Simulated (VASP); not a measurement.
# TmI4 (Ccce) in VASP: single point with PBE

Aim: the single point of TmI4 with PBE.

All numbers are computed with VASP 6.6.1; they aren't measurements. Logs are shortened: lines on timing, memory, paths and dates and some standing lists are left out, and cuts for length are marked.

## 1. The cell of the first run

The structure is orthorhombic, space group Ccce (No. 68). Conventional cell: a = 7.427 Å, b = 17.036 Å, c = 7.012 Å, α = 90.00°, β = 90.00°, γ = 90.00°. Tm (site symmetry 222) has 8 I at 3.01 to 3.39 Å within 4.0 Å. Within 4.0 Å of I (site symmetry 1) lie 2 Tm at 3.01 to 3.39 Å and 6 I at 3.55 to 3.94 Å.

The cell was generated, and may not be a known phase.

## 2. Single point, PBE

Input file INCAR:

```
SYSTEM = TmI4
PREC = Accurate
ENCUT = 500
EDIFF = 1E-6
ISMEAR = 0
SIGMA = 0.1
LREAL = .False.
LASPH = .True.
NELM = 200
ALGO = Normal
ISIF = 2
LWAVE = .False.
LCHARG = .True.
GGA = PE
LELF = .True.
LVHAR = .True.
NBANDS = 48
GGA_COMPAT = .False.
LMAXMIX = 6
```

Input file KPOINTS:

```
regular mesh
0
Gamma
  6 6 6
  0 0 0
```

Input file POSCAR:

```
TmI4
1.0
    3.7132846326     -8.5178716908      0.0000000000
    3.7132846326      8.5178716908      0.0000000000
    0.0000000000      0.0000000000      7.0123401420
Tm I
2 8
Direct
    0.5000000000      0.5000000000      0.0000000000
    0.0000000000      0.0000000000      0.5000000000
    0.8946643979      0.6837839583      0.1558574549
    0.1053356021      0.3162160417      0.1558574549
    0.1837839583      0.3946643979      0.6558574549
    0.8162160417      0.6053356021      0.6558574549
    0.3946643979      0.1837839583      0.3441425451
    0.6053356021      0.8162160417      0.3441425451
    0.3162160417      0.1053356021      0.8441425451
    0.6837839583      0.8946643979      0.8441425451
```

Potentials or basis: VASP PAW PBE potentials, release 64 (Tm_3, I), 4f in core.

Launch:

```console
$ cat potpaw_PBE.64/Tm_3/POTCAR potpaw_PBE.64/I/POTCAR > POTCAR
$ mpirun -np 1 vasp_std > vasp.out
```

OUTCAR:

```text
SYSTEM = TmI4
   PREC = Accurate
   ENCUT = 500
   EDIFF = 1E-6
   ISMEAR = 0
   LREAL = .False.
   LASPH = .True.
   NELM = 200
   ISIF = 2
   GGA = PE

 ion  position               nearest neighbor table
   1  0.500  0.500  0.000-   3 3.01   4 3.01   9 3.01  10 3.01   7 3.39   8 3.39   5 3.39   6 3.39

   2  0.000  0.000  0.500-   5 3.01   6 3.01   7 3.01   8 3.01   3 3.39   4 3.39   9 3.39  10 3.39

   3  0.895  0.684  0.156-   1 3.01   2 3.39   6 3.55   6 3.55
   4  0.105  0.316  0.156-   1 3.01   2 3.39   5 3.55   5 3.55
   5  0.184  0.395  0.656-   2 3.01   1 3.39   4 3.55   4 3.55
   6  0.816  0.605  0.656-   2 3.01   1 3.39   3 3.55   3 3.55
   7  0.395  0.184  0.344-   2 3.01   1 3.39   9 3.55   9 3.55
   8  0.605  0.816  0.344-   2 3.01   1 3.39  10 3.55  10 3.55
   9  0.316  0.105  0.844-   1 3.01   2 3.39   7 3.55   7 3.55
  10  0.684  0.895  0.844-   1 3.01   2 3.39   8 3.55   8 3.55

  LATTYP: Found a base centered orthorhombic cell.
 ALAT       =     7.4265692652
 B/A-ratio  =     2.2938914017
 C/A-ratio  =     0.9442233542

  Lattice vectors:

 A1 = (   3.7132846326,  -8.5178716908,   0.0000000000)
 A2 = (   3.7132846326,   8.5178716908,   0.0000000000)
 A3 = (   0.0000000000,   0.0000000000,   7.0123401420)

Analysis of symmetry for initial positions (statically):
=====================================================================
 Subroutine PRICEL returns:
 Original cell was already a primitive cell.

 Routine SETGRP: Setting up the symmetry group for a
 base centered orthorhombic supercell.

 Subroutine GETGRP returns: Found  8 space group operations
 (whereof  4 operations were pure point group operations)
 out of a pool of  8 trial point group operations.

The static configuration has the point symmetry D_2 .
 The point group associated with its full space group is D_2h.

Analysis of symmetry for dynamics (positions and initial velocities):
=====================================================================
 Subroutine PRICEL returns:
 Original cell was already a primitive cell.

 Routine SETGRP: Setting up the symmetry group for a
 base centered orthorhombic supercell.

 Subroutine GETGRP returns: Found  8 space group operations
 (whereof  4 operations were pure point group operations)
 out of a pool of  8 trial point group operations.

The dynamic configuration has the point symmetry D_2 .
 The point group associated with its full space group is D_2h.

[... 116 lines left out ...]
   EDIFFG = 0.1E-04   stopping-criterion for IOM
   NSW    =      0    number of steps for IOM
   IBRION =     -1    ionic relax: 0-MD 1-quasi-New 2-CG
   NFREE  =      0    steps in history (QN), initial steepest desc. (CG)
   ISIF   =      2    stress and relaxation
   ISYM   =      2    0-nonsym 1-usesym 2-fastsym
   POTIM  = 0.5000    time-step for ionic-motion
   TEBEG  =    0.0;   TEEND  =   0.0 temperature during run
   PSTRESS=    0.0 pullay stress
   NELECT =      74.0000    total number of electrons
   NUPDOWN=      -1.0000    fix difference up-down
   EMIN   =  10.00;   EMAX   =-10.00  energy-range for DOS
   EFERMI =   0.00;   METHOD = LEGACY
   ISMEAR =     0;   SIGMA  =   0.10  broadening in eV -4-tet -1-fermi 0-gaus
   EFERMI_NEDOS =   21; number of points for ismear=-14 and -15
   IALGO  =     38    algorithm
   IMIX   =      4    mixing-type and parameters
     AMIX     =   0.40;   BMIX     =  1.00
     AMIX_MAG =   1.60;   BMIX_MAG =  1.00
  volume/ion in A,a.u.               =      44.36       299.35
  Fermi-wavevector in a.u.,A,eV,Ry     =   0.901207  1.703035 11.050303  0.812174
  Thomas-Fermi vector in A             =   2.024260
   LORBIT       =      0    0 simple, 1 ext, 2 COOP (PROOUT), +10 PAW based schemes
   GGA     = PE    functional components
   LHFCALC =     F    Hartree Fock is set to
   AEXX    =    0.0000 exact exchange contribution
   IVDW    =     0    specifies the selected vdW correction
   LEPSILON=     F    determine dielectric tensor
   LRPA    =     F    only Hartree local field effects (RPA)
 non-spin polarized calculation
 Gauss-broadening in eV      SIGMA  =   0.10
  energy-cutoff  :      500.00
  volume of cell :      443.59
 maximum number of plane-waves:     11304
 NGX is ok and might be reduce to    70
   NGX = 33   NGY = 33   NGZ = 25

 number of electron      73.9999997 magnetization

 Free energy of the ion-electron system (eV)
  ---------------------------------------------------
  ext. energy  EPLUGINS =         0.00000000
  ---------------------------------------------------
  free energy    TOTEN  =       -30.41678872 eV

  energy without entropy =      -30.39646854  energy(sigma->0) =      -30.40662863

 E-fermi :   1.8488     XC(G=0):  -7.6205

 val. band max:        1.8267250446   @ k =   0.3333   0.1667   0.0000
 cond. band min:       1.8583522540   @ k =   0.5000   0.3333   0.0000
 fundamental gap:      0.0316272094
 Fermi energy:         1.8487522686

 k-point     1 :       0.0000    0.0000    0.0000
  band No.  band energies     occupation
      1     -23.8879      2.00000
      2     -23.8840      2.00000
      3     -23.8813      2.00000
      4     -23.8806      2.00000
      5     -23.8092      2.00000
      6     -23.8008      2.00000
[... 1213 lines left out ...]
     47       6.0041      0.00000
     48       6.2611      0.00000

 [... further k-points ...]
[... 5 lines left out ...]
  --------------------------------------------------------------------------------------
  -------------------------------------------------------------------------------------
  Total        0.3278875      0.3132689      0.1507147      0.0000000      0.0000000      0.0000000
  in kB        1.1842766      1.1314767      0.5443571      0.0000000      0.0000000      0.0000000
  external PRESSURE =       0.9533702 kB  Pullay stress =       0.0000000 kB

 VOLUME and BASIS-vectors are now :
 -----------------------------------------------------------------------------
  energy-cutoff  :      500.00
  volume of cell :      443.59
      direct lattice vectors                 reciprocal lattice vectors
     3.713284633 -8.517871691  0.000000000     0.134651676 -0.058700109  0.000000000
     3.713284633  8.517871691  0.000000000     0.134651676  0.058700109  0.000000000
     0.000000000  0.000000000  7.012340142     0.000000000  0.000000000  0.142605746

 POSITION                                       TOTAL-FORCE (eV/Angst)
 -----------------------------------------------------------------------------------
      3.71328      0.00000      0.00000         0.000000     -0.000000     -0.000000
      0.00000      0.00000      3.50617         0.000000     -0.000000     -0.000000
      5.86123     -1.79625      1.09293         0.012462     -0.017158      0.002273
      1.56534      1.79625      1.09293        -0.012462      0.017158      0.002273
      2.14794      1.79625      4.59910         0.012462      0.017158      0.002273
      5.27863     -1.79625      4.59910        -0.012462     -0.017158      0.002273
      2.14794     -1.79625      2.41324         0.012462     -0.017158     -0.002273
      5.27863      1.79625      2.41324        -0.012462      0.017158     -0.002273
      1.56534     -1.79625      5.91941        -0.012462     -0.017158     -0.002273
      5.86123      1.79625      5.91941         0.012462      0.017158     -0.002273
 -----------------------------------------------------------------------------------
    total drift:                               -0.000000      0.000000     -0.000000

  FREE ENERGIE OF THE ION-ELECTRON SYSTEM (eV)
  ---------------------------------------------------
  free  energy   TOTEN  =       -30.4167887198 eV

  energy  without entropy=      -30.3964685381  energy(sigma->0) =      -30.40662863
```

OSZICAR:

```text
N       E                     dE             d eps       ncg     rms          rms(c)
DAV:   1     0.622320623995E+03    0.62232E+03   -0.26379E+04  5040   0.124E+03
DAV:   2     0.505331943271E+02   -0.57179E+03   -0.55426E+03  7080   0.347E+02
DAV:   3    -0.258917321901E+02   -0.76425E+02   -0.74599E+02  7360   0.103E+02
DAV:   4    -0.305957523851E+02   -0.47040E+01   -0.46766E+01  6984   0.286E+01
DAV:   5    -0.307828691140E+02   -0.18712E+00   -0.18663E+00  8128   0.656E+00    0.251E+01
DAV:   6    -0.304253092382E+02    0.35756E+00   -0.57207E-01  7448   0.381E+00    0.159E+01
DAV:   7    -0.304388514275E+02   -0.13542E-01   -0.61745E-01  7824   0.388E+00    0.108E+00
DAV:   8    -0.304159233545E+02    0.22928E-01   -0.11821E-01  7432   0.176E+00    0.585E-01
DAV:   9    -0.304166038615E+02   -0.68051E-03   -0.65583E-03  6672   0.367E-01    0.329E-01
DAV:  10    -0.304165865612E+02    0.17300E-04   -0.58469E-04  7480   0.106E-01    0.285E-01
DAV:  11    -0.304167626056E+02   -0.17604E-03   -0.40469E-04  6312   0.862E-02    0.739E-02
DAV:  12    -0.304167773197E+02   -0.14714E-04   -0.31738E-05  7472   0.259E-02    0.468E-02
DAV:  13    -0.304167889093E+02   -0.11590E-04   -0.15841E-05  7232   0.214E-02    0.269E-02
DAV:  14    -0.304167887198E+02    0.18945E-06   -0.36583E-06  5064   0.852E-03
   1 F= -.30416789E+02 E0= -.30406629E+02  d E =-.203202E-01
```

stdout:

```text
POSCAR found type information on POSCAR TmI
 POSCAR found :  2 types and      10 ions
 scaLAPACK will be used
 LDA part: xc-table for (Slater+PW92), standard interpolation
 POSCAR, INCAR and KPOINTS ok, starting setup
 FFT: planning ... GRIDC
 FFT: planning ... GRID_SOFT
 FFT: planning ... GRID
 WAVECAR not read
 entering main loop
```

Wall time 15 min (1 thread of Intel Xeon 6975P-C (Granite Rapids), shared host); peak memory 1.1 GiB.

What came out:

```
Free energy            : -30.4168 eV
Pressure               : 0.1 GPa
Largest force          : 0.021 eV/Å
Band gap on the k mesh : zero (bands 37 and 38 overlap by 1.18 eV)
```

Forces on the atoms (eV/Å):
```
Tm   0.000  0.000  0.000
Tm   0.000  0.000  0.000
I    0.012 -0.017  0.002
I   -0.012  0.017  0.002
I    0.012  0.017  0.002
I   -0.012 -0.017  0.002
I    0.012 -0.017 -0.002
I   -0.012  0.017 -0.002
I   -0.012 -0.017 -0.002
I    0.012  0.017 -0.002
```

Caveat: spin-orbit coupling is left out, which moves the levels of the heavy elements; the 4f electrons are frozen in the core, so they carry no moment and show no levels; the run has no spin polarisation.

The gap in the log of VASP goes by the Fermi energy; the results here count the filled bands.